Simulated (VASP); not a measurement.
Set up this calculation in VASP 6.6.1, as the native input.

* Task: single point
* Functional: PBE
* Potentials or basis: VASP PAW PBE potentials, release 64 (Pb_d, Te)
* Cutoff: 500 eV
* k mesh: 6 × 6 × 6
* Occupations: gaussian, width 0.001 eV
* Spin: no spin polarisation
* Dipole correction: no
* Further INCAR settings: ALGO = Normal; EDIFF = 1e-06; NBANDS = 20

The structure of Te2Pb lies in POSCAR:

```
Te2Pb
1.0
    2.1681873335      1.2518035407      6.1015454468
   -2.1681873335      1.2518035407      6.1015454468
    0.0000000000     -2.5036070813      6.1015454468
Pb Te
1 2
Direct
   -0.0012524150     -0.0012524150     -0.0012524150
    0.4407994909      0.4407994909      0.4407994909
    0.2271195908      0.2271195908      0.2271195908
```

The input as run:

INCAR

```
SYSTEM = Te2Pb
ALGO = Normal ; EDIFF = 1E-6
ENCUT = 500 ; GGA = PE
GGA_COMPAT = .False. ; ISIF = 2
ISMEAR = 0 ; LASPH = .True.
LCHARG = .False. ; LREAL = .False.
LWAVE = .False. ; NBANDS = 20
NELM = 120 ; PREC = Accurate
SIGMA = 0.001
```

KPOINTS

```
k-points
0
Gamma
  6 6 6
  0 0 0
```

Potentials or basis: VASP PAW PBE potentials, release 64 (Pb_d, Te).

Launch:

```sh
$ cat potpaw_PBE.64/Pb_d/POTCAR potpaw_PBE.64/Te/POTCAR > POTCAR
$ mpirun -np 1 vasp_std > vasp.out
```

It gave:

The pressure is 1.5 GPa and the largest force is 0.136 eV/Å. The band gap on the k mesh is zero (bands 13 and 14 overlap by 1.36 eV).

Caveat: spin-orbit coupling is left out, which moves the levels of the heavy elements.

Run time: 78 s on 1 thread of Intel Xeon 8481C, with other jobs on the host, peak memory 0.34 GiB.
